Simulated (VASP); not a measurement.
# Al15N15O (a cell with a defect) in VASP: further runs

Aim: see how the results for Al15N15O (a cell with a defect) move with the level of theory and the settings. Levels: PBE, r2SCAN. Tasks: relaxation of the atoms, single point.

All numbers are computed with VASP 6.6.1; they aren't measurements. Logs are shortened: lines on timing, memory, paths and dates and some standing lists are left out, and cuts for length are marked.

## (1) The cell of the first run

The cell holds a defect, 31 atoms: a = 6.260 Å, b = 6.260 Å, c = 10.035 Å, α = 90.00°, β = 90.00°, γ = 120.00°.

## (2) Relaxation of the atoms, PBE

Input file INCAR:

```
SYSTEM = Al15N15O
  PREC = Accurate
  ENCUT = 520
  EDIFF = 1E-7
  ISMEAR = 0
  SIGMA = 0.01
  LREAL = Auto
  LASPH = .TRUE.
  NELM = 120
  ALGO = Normal
  ISIF = 2
  LWAVE = .FALSE.
  LCHARG = .FALSE.
  GGA = PE
  IBRION = 2
  NSW = 100
  EDIFFG = -0.03
  NELECT = 128.0
  GGA_COMPAT = .FALSE.
  NELMIN = 4
  ISYM = -1
```

Input file KPOINTS:

```
explicit points
1
Reciprocal
  0.25000000   0.25000000   0.25000000 1
```

Input file POSCAR:

```
Al15N15O
1.0
    6.2595139100      0.0000000600      0.0000000000
   -3.1297570100      5.4208980300      0.0000000000
    0.0000000000      0.0000000000     10.0348065900
Al O N
15 1 15
Direct
    0.3333333300      0.1666666700      0.2496176900
    0.3333333300      0.1666666700      0.7496176900
    0.1666666700      0.3333333300      0.9996176900
    0.3333333300      0.6666666700      0.2496176900
    0.1666666700      0.8333333300      0.4996176900
    0.3333333300      0.6666666700      0.7496176900
    0.1666666700      0.8333333300      0.9996176900
    0.8333333300      0.1666666700      0.2496176900
    0.6666666700      0.3333333300      0.4996176900
    0.8333333300      0.1666666700      0.7496176900
    0.6666666700      0.3333333300      0.9996176900
    0.8333333300      0.6666666700      0.2496176900
    0.6666666700      0.8333333300      0.4996176900
    0.8333333300      0.6666666700      0.7496176900
    0.6666666700      0.8333333300      0.9996176900
    0.3333333300      0.1666666700      0.4403823100
    0.1666666700      0.3333333300      0.1903823100
    0.3333333300      0.1666666700      0.9403823100
    0.1666666700      0.3333333300      0.6903823100
    0.3333333300      0.6666666700      0.4403823100
    0.1666666700      0.8333333300      0.1903823100
    0.3333333300      0.6666666700      0.9403823100
    0.1666666700      0.8333333300      0.6903823100
    0.8333333300      0.1666666700      0.4403823100
    0.6666666700      0.3333333300      0.1903823100
    0.8333333300      0.1666666700      0.9403823100
    0.6666666700      0.3333333300      0.6903823100
    0.8333333300      0.6666666700      0.4403823100
    0.6666666700      0.8333333300      0.1903823100
    0.8333333300      0.6666666700      0.9403823100
    0.6666666700      0.8333333300      0.6903823100
```

Potentials or basis: VASP PAW PBE potentials, release 64 (Al, O, N).

The run is started by

```sh
$ cat potpaw_PBE.64/Al/POTCAR potpaw_PBE.64/O/POTCAR potpaw_PBE.64/N/POTCAR > POTCAR
$ mpirun -np 1 vasp_std > vasp.out
```

OUTCAR:

```text
SYSTEM = Al15N15O
   PREC = Accurate
   ENCUT = 520
   EDIFF = 1E-7
   ISMEAR = 0
   LREAL = Auto
   LASPH = .TRUE.
   NELM = 120
   ISIF = 2
   GGA = PE
   IBRION = 2
   NSW = 100
   EDIFFG = -0.03
   NELECT = 128.0
   NELMIN = 4
   ISYM = -1

 ion  position               nearest neighbor table
   1  0.333  0.167  0.250-  17 1.90  25 1.90  21 1.90  16 1.91   3 3.09   9 3.09  11 3.09   5 3.09
                             7 3.09  12 3.13  12 3.13   8 3.13   8 3.13   4 3.13   4 3.13
   2  0.333  0.167  0.750-  19 1.90  27 1.90  23 1.90  18 1.91   3 3.09   9 3.09  11 3.09   5 3.09
                             7 3.09  14 3.13  14 3.13  10 3.13  10 3.13   6 3.13   6 3.13
   3  0.167  0.333  1.000-  18 1.90  26 1.90  22 1.90  17 1.91   1 3.09   2 3.09   8 3.09  10 3.09
                             4 3.09   6 3.09  15 3.13  15 3.13  11 3.13  11 3.13   7 3.13   7 3.13
   4  0.333  0.667  0.250-  21 1.90  29 1.90  17 1.90  20 1.91   5 3.09   7 3.09  13 3.09  15 3.09
                             3 3.09   8 3.13   8 3.13  12 3.13  12 3.13   1 3.13   1 3.13
   5  0.167  0.833  0.500-  20 1.90  28 1.90  16 1.90  23 1.91   4 3.09   6 3.09  12 3.09  14 3.09
                             1 3.09   2 3.09   9 3.13   9 3.13  13 3.13  13 3.13
   6  0.333  0.667  0.750-  23 1.90  31 1.90  19 1.90  22 1.91   5 3.09   7 3.09  13 3.09  15 3.09
                             3 3.09  10 3.13  10 3.13  14 3.13  14 3.13   2 3.13   2 3.13
   7  0.167  0.833  1.000-  22 1.90  30 1.90  18 1.90  21 1.91   4 3.09   6 3.09  12 3.09  14 3.09
                             1 3.09   2 3.09  11 3.13  11 3.13  15 3.13  15 3.13   3 3.13   3 3.13
   8  0.833  0.167  0.250-  25 1.90  17 1.90  29 1.90  24 1.91   9 3.09  11 3.09   3 3.09  13 3.09
                            15 3.09   4 3.13   4 3.13   1 3.13   1 3.13  12 3.13  12 3.13
   9  0.667  0.333  0.500-  24 1.90  16 1.90  28 1.90  27 1.91   8 3.09  10 3.09   1 3.09   2 3.09
                            12 3.09  14 3.09   5 3.13   5 3.13  13 3.13  13 3.13
  10  0.833  0.167  0.750-  27 1.90  19 1.90  31 1.90  26 1.91   9 3.09  11 3.09   3 3.09  13 3.09
                            15 3.09   6 3.13   6 3.13   2 3.13   2 3.13  14 3.13  14 3.13
  11  0.667  0.333  1.000-  26 1.90  18 1.90  30 1.90  25 1.91   8 3.09  10 3.09   1 3.09   2 3.09
                            12 3.09  14 3.09   7 3.13   7 3.13   3 3.13   3 3.13  15 3.13  15 3.13
  12  0.833  0.667  0.250-  29 1.90  21 1.90  25 1.90  28 1.91  13 3.09  15 3.09   5 3.09   7 3.09
                             9 3.09  11 3.09   1 3.13   1 3.13   4 3.13   4 3.13   8 3.13   8 3.13
  13  0.667  0.833  0.500-  28 1.90  20 1.90  24 1.90  31 1.91  12 3.09  14 3.09   4 3.09   6 3.09
                             8 3.09  10 3.09   5 3.13   5 3.13   9 3.13   9 3.13
  14  0.833  0.667  0.750-  31 1.90  23 1.90  27 1.90  30 1.91  13 3.09  15 3.09   5 3.09   7 3.09
                             9 3.09  11 3.09   2 3.13   2 3.13   6 3.13   6 3.13  10 3.13  10 3.13
  15  0.667  0.833  1.000-  30 1.90  22 1.90  26 1.90  29 1.91  12 3.09  14 3.09   4 3.09   6 3.09
                             8 3.09  10 3.09   3 3.13   3 3.13   7 3.13   7 3.13  11 3.13  11 3.13
  16  0.333  0.167  0.440-   9 1.90   5 1.90   1 1.91
  17  0.167  0.333  0.190-   1 1.90   8 1.90   4 1.90   3 1.91
  18  0.333  0.167  0.940-   3 1.90  11 1.90   7 1.90   2 1.91
  19  0.167  0.333  0.690-   2 1.90  10 1.90   6 1.90
  20  0.333  0.667  0.440-   5 1.90  13 1.90   4 1.91
  21  0.167  0.833  0.190-   4 1.90  12 1.90   1 1.90   7 1.91
  22  0.333  0.667  0.940-   7 1.90  15 1.90   3 1.90   6 1.91
  23  0.167  0.833  0.690-   6 1.90  14 1.90   2 1.90   5 1.91
  24  0.833  0.167  0.440-   9 1.90  13 1.90   8 1.91
  25  0.667  0.333  0.190-   8 1.90   1 1.90  12 1.90  11 1.91
  26  0.833  0.167  0.940-  11 1.90   3 1.90  15 1.90  10 1.91
  27  0.667  0.333  0.690-  10 1.90   2 1.90  14 1.90   9 1.91
  28  0.833  0.667  0.440-  13 1.90   5 1.90   9 1.90  12 1.91
  29  0.667  0.833  0.190-  12 1.90   4 1.90   8 1.90  15 1.91
  30  0.833  0.667  0.940-  15 1.90   7 1.90  11 1.90  14 1.91
  31  0.667  0.833  0.690-  14 1.90   6 1.90  10 1.90  13 1.91

IMPORTANT INFORMATION: All symmetrisations will be switched off!
NOSYMM: (Re-)initialisation of all symmetry stuff for point group C_1.

----------------------------------------------------------------------------------------

                                     Primitive cell

  volume of cell :     340.5029

  direct lattice vectors                    reciprocal lattice vectors
     6.259513910  0.000000060  0.000000000     0.159756813  0.092235641  0.000000000
    -3.129757010  5.420898030  0.000000000    -0.000000002  0.184471279  0.000000000
     0.000000000  0.000000000 10.034806590     0.000000000  0.000000000  0.099653141

  length of vectors
     6.259513910  6.259513910 10.034806590     0.184471279  0.184471279  0.099653141

  position of ions in fractional coordinates (direct lattice)
     0.333333330  0.166666670  0.249617690
     0.333333330  0.166666670  0.749617690
     0.166666670  0.333333330  0.999617690
     0.333333330  0.666666670  0.249617690
     0.166666670  0.833333330  0.499617690
     0.333333330  0.666666670  0.749617690
[... 23 lines left out ...]
     0.833333330  0.666666670  0.940382310
     0.666666670  0.833333330  0.690382310

  ion indices of the primitive-cell ions
   primitive index   ion index
                 1           1
                 2           2
                 3           3
                 4           4
                 5           5
                 6           6
[... 23 lines left out ...]
                30          30
                31          31

----------------------------------------------------------------------------------------

 KPOINTS: explicit points

Read explicit list of k-points.

 Found      1 k-points:

 Following reciprocal coordinates:
            Coordinates               Weight
  0.250000  0.250000  0.250000      1.000000
   k-points           NKPTS =      1   k-points in BZ     NKDIM =      1   number of bands    NBANDS=     80
   number of dos      NEDOS =    301   number of ions     NIONS =     31
   total plane-waves  NPLWV = 184320
   dimension x,y,z NGX =    48 NGY =   48 NGZ =   80
   dimension x,y,z NGXF=    96 NGYF=   96 NGZF=  160
   ions per type =              15   1  15
   NGX,Y,Z   is equivalent  to a cutoff of  12.75, 12.75, 13.25 a.u.
   NGXF,Y,Z  is equivalent  to a cutoff of  25.50, 25.50, 26.51 a.u.
 SYSTEM =  Al15N15O
   PREC   = accura    normal or accurate (medium, high low for compatibility)
   ISTART =      0    job   : 0-new  1-cont  2-samecut
   ICHARG =      2    charge: 1-file 2-atom 10-const
   ISPIN  =      1    spin polarized calculation?
   LNONCOLLINEAR =      F non collinear calculations
   LSORBIT =      F    spin-orbit coupling
   LASPH  =      T    aspherical Exc in radial PAW
   ENCUT  =  520.0 eV  38.22 Ry    6.18 a.u.  11.64 11.64 18.66*2*pi/ulx,y,z
   NELM   =    120;   NELMIN=  4; NELMDL= -5     # of ELM steps
   EDIFF  = 0.1E-06   stopping-criterion for ELM
   LREAL  =      T    real-space projection
   EDIFFG = -.3E-01   stopping-criterion for IOM
   NSW    =    100    number of steps for IOM
   IBRION =      2    ionic relax: 0-MD 1-quasi-New 2-CG
   NFREE  =      1    steps in history (QN), initial steepest desc. (CG)
   ISIF   =      2    stress and relaxation
   ISYM   =     -1    0-nonsym 1-usesym 2-fastsym
   POTIM  = 0.5000    time-step for ionic-motion
   TEBEG  =    0.0;   TEEND  =   0.0 temperature during run
   PSTRESS=    0.0 pullay stress
   NELECT =     128.0000    total number of electrons
   NUPDOWN=      -1.0000    fix difference up-down
   EMIN   =  10.00;   EMAX   =-10.00  energy-range for DOS
   EFERMI =   0.00;   METHOD = LEGACY
   ISMEAR =     0;   SIGMA  =   0.01  broadening in eV -4-tet -1-fermi 0-gaus
   EFERMI_NEDOS =   21; number of points for ismear=-14 and -15
   IALGO  =     38    algorithm
   IMIX   =      4    mixing-type and parameters
     AMIX     =   0.40;   BMIX     =  1.00
     AMIX_MAG =   1.60;   BMIX_MAG =  1.00
  volume/ion in A,a.u.               =      10.98        74.12
  Fermi-wavevector in a.u.,A,eV,Ry     =   1.181511  2.232733 18.993310  1.395969
  Thomas-Fermi vector in A             =   2.317783
   LORBIT       =      0    0 simple, 1 ext, 2 COOP (PROOUT), +10 PAW based schemes
   GGA     = PE    functional components
   LHFCALC =     F    Hartree Fock is set to
   AEXX    =    0.0000 exact exchange contribution
   IVDW    =     0    specifies the selected vdW correction
   LEPSILON=     F    determine dielectric tensor
   LRPA    =     F    only Hartree local field effects (RPA)
 conjugate gradient relaxation of ions
 non-spin polarized calculation
 Gauss-broadening in eV      SIGMA  =   0.01
  energy-cutoff  :      520.00
  volume of cell :      340.50
 maximum number of plane-waves:      9148
 NGX is ok and might be reduce to    48
   NGX = 23   NGY = 23   NGZ = 37

--------------------------------------- Ionic step        1  -------------------------------------------

 number of electron     127.9999977 magnetization

 Free energy of the ion-electron system (eV)
  ---------------------------------------------------
  ext. energy  EPLUGINS =         0.00000000
  ---------------------------------------------------
  free energy    TOTEN  =      -215.54371265 eV

  energy without entropy =     -215.54371265  energy(sigma->0) =     -215.54371265

------------------------ aborting loop because EDIFF is reached ----------------------------------------

  FORCE on cell =-STRESS in cart. coord.  units (eV):
  Direction    XX          YY          ZZ          XY          YZ          ZX
  --------------------------------------------------------------------------------------
  -------------------------------------------------------------------------------------
  Total       15.1022601      8.4395082     19.1336792     -5.7694928      0.0859105      0.5762998
  in kB       71.0610585     39.7106381     90.0301999    -27.1473449      0.4042370      2.7116784
  external PRESSURE =      66.9339655 kB  Pullay stress =       0.0000000 kB
[... 176 lines left out ...]
  FREE ENERGIE OF THE ION-ELECTRON SYSTEM (eV)
  ---------------------------------------------------
  free  energy   TOTEN  =      -216.6585296784 eV

  energy  without entropy=     -216.6585296784  energy(sigma->0) =     -216.65852968

[... ionic steps 4 to 13 ...]

--------------------------------------- Ionic step       14  -------------------------------------------

 number of electron     127.9999996 magnetization

------------------------ aborting loop because EDIFF is reached ----------------------------------------
[... 125 lines left out ...]
--------------------------------------- Ionic step       16  -------------------------------------------

 number of electron     127.9999996 magnetization

 Free energy of the ion-electron system (eV)
  ---------------------------------------------------
  ext. energy  EPLUGINS =         0.00000000
  ---------------------------------------------------
  free energy    TOTEN  =      -216.88973102 eV

  energy without entropy =     -216.88973102  energy(sigma->0) =     -216.88973102

 E-fermi :   6.6195     XC(G=0): -10.7048

 val. band max:        6.5729884218   @ k =   0.2500   0.2500   0.2500
 cond. band min:      10.8024874625   @ k =   0.2500   0.2500   0.2500
 fundamental gap:      4.2294990407
 Fermi energy:         6.6194526884

 k-point     1 :       0.2500    0.2500    0.2500
  band No.  band energies     occupation
      1     -12.3185      2.00000
      2      -9.2557      2.00000
      3      -8.7587      2.00000
      4      -8.6499      2.00000
      5      -8.5321      2.00000
      6      -8.2559      2.00000
[... 68 lines left out ...]
     75      12.4672      0.00000
     76      12.6206      0.00000
 [bands above 76 left out]

------------------------ aborting loop because EDIFF is reached ----------------------------------------

  FORCE on cell =-STRESS in cart. coord.  units (eV):
  Direction    XX          YY          ZZ          XY          YZ          ZX
  --------------------------------------------------------------------------------------
  -------------------------------------------------------------------------------------
  Total       20.8987688     10.9703037     22.7644315     -8.5914915      0.5001534     -0.3130489
  in kB       98.3355219     51.6188564    107.1140735    -40.4257692      2.3533849     -1.4729972
  external PRESSURE =      85.6894839 kB  Pullay stress =       0.0000000 kB
[... 46 lines left out ...]
  FREE ENERGIE OF THE ION-ELECTRON SYSTEM (eV)
  ---------------------------------------------------
  free  energy   TOTEN  =      -216.8897310216 eV

  energy  without entropy=     -216.8897310216  energy(sigma->0) =     -216.88973102

 reached required accuracy - stopping structural energy minimisation
```

It took 7.9 min on 1 thread of Intel Xeon 6975P-C (Granite Rapids), shared host; peak memory 0.47 GiB.

What came out:

```yaml
Free_energy: -216.8897 eV
Energy_gained_by_relaxing: 43.4 meV/atom
Ionic_steps: 16
Largest_force_after_relaxing: 0.022 eV/Å
```

Forces in eV/Å, atoms in the order of the input:
```
Al  -0.007  0.004 -0.008
Al   0.002 -0.001 -0.001
Al   0.004 -0.002  0.001
Al   0.004  0.000 -0.012
Al   0.015 -0.005 -0.008
Al  -0.003  0.019  0.006
Al  -0.009 -0.007  0.008
Al   0.002 -0.004 -0.011
Al   0.012 -0.011 -0.008
Al  -0.019 -0.006  0.006
Al   0.001  0.012  0.008
Al   0.003 -0.002  0.012
Al  -0.002  0.001 -0.016
Al  -0.005  0.003  0.003
Al   0.003 -0.002  0.015
O    0.009 -0.005  0.014
N    0.011 -0.006 -0.001
N   -0.006  0.003 -0.017
N   -0.004  0.002 -0.005
N    0.006  0.011  0.018
N   -0.003  0.001 -0.003
N    0.000  0.009 -0.006
N   -0.003  0.003  0.001
N   -0.006 -0.011  0.017
N   -0.002  0.002 -0.003
N   -0.008 -0.004 -0.006
N   -0.005  0.001  0.001
N    0.011 -0.006  0.002
N    0.009 -0.005  0.002
N   -0.008  0.005 -0.009
N   -0.002  0.001  0.000
```

Step by step:
| step | energy change (eV) | largest force (eV/Å) | pressure (GPa) |
| --- | --- | --- | --- |
| 1 | 0.0000 | 2.9437 | 6.69 |
| 2 | -0.5412 | 3.2591 | 9.27 |
| 3 | -1.1148 | 1.0255 | 7.62 |
| 4 | -1.2688 | 0.5308 | 8.23 |
| 5 | -1.2691 | 0.5518 | 8.26 |
| 6 | -1.3200 | 0.2637 | 8.49 |
| 7 | -1.3206 | 0.2727 | 8.46 |
| 8 | -1.3320 | 0.1761 | 8.53 |
| 9 | -1.3321 | 0.1693 | 8.54 |
| 10 | -1.3392 | 0.1175 | 8.56 |
| 11 | -1.3402 | 0.1158 | 8.57 |
| 12 | -1.3448 | 0.0475 | 8.57 |
| 13 | -1.3450 | 0.0619 | 8.57 |
| 14 | -1.3457 | 0.0649 | 8.56 |
| 15 | -1.3458 | 0.0342 | 8.56 |
| 16 | -1.3460 | 0.0220 | 8.57 |

Final structure:
```
Al O N
1.0
     6.25951    0.00000    0.00000
    -3.12976    5.42090    0.00000
     0.00000    0.00000   10.03481
Al O N
15 1 15
Direct
  0.33254 0.16746 0.25228
  0.33065 0.16939 0.74892
  0.16618 0.33381 0.99240
  0.33233 0.66307 0.25795
  0.16906 0.82672 0.49688
  0.32990 0.66078 0.74510
  0.16735 0.83373 0.00176
  0.83692 0.16768 0.25792
  0.67348 0.33103 0.49687
  0.83918 0.17003 0.74509
  0.66632 0.33270 0.00173
  0.83207 0.66786 0.25135
  0.66106 0.83892 0.49736
  0.83230 0.66781 0.74703
  0.66511 0.83490 0.00000
  0.34523 0.15498 0.43318
  0.16889 0.33112 0.18641
  0.33512 0.16489 0.94227
  0.16841 0.33151 0.71299
  0.34059 0.68443 0.43768
  0.16585 0.83183 0.19057
  0.33322 0.67354 0.94085
  0.16783 0.83491 0.68815
  0.81559 0.15932 0.43766
  0.66802 0.33398 0.19054
  0.82643 0.16674 0.94083
  0.66525 0.33223 0.68816
  0.83083 0.66917 0.43979
  0.66825 0.83165 0.18774
  0.83215 0.66787 0.93899
  0.66721 0.83259 0.69193
```

Caveat: the cell carries a net charge on a neutralising background, which shifts energy and pressure; the cell is charged against a uniform background, so pressure and absolute levels hang on convention.

(Part 1 of 2 ends here.)
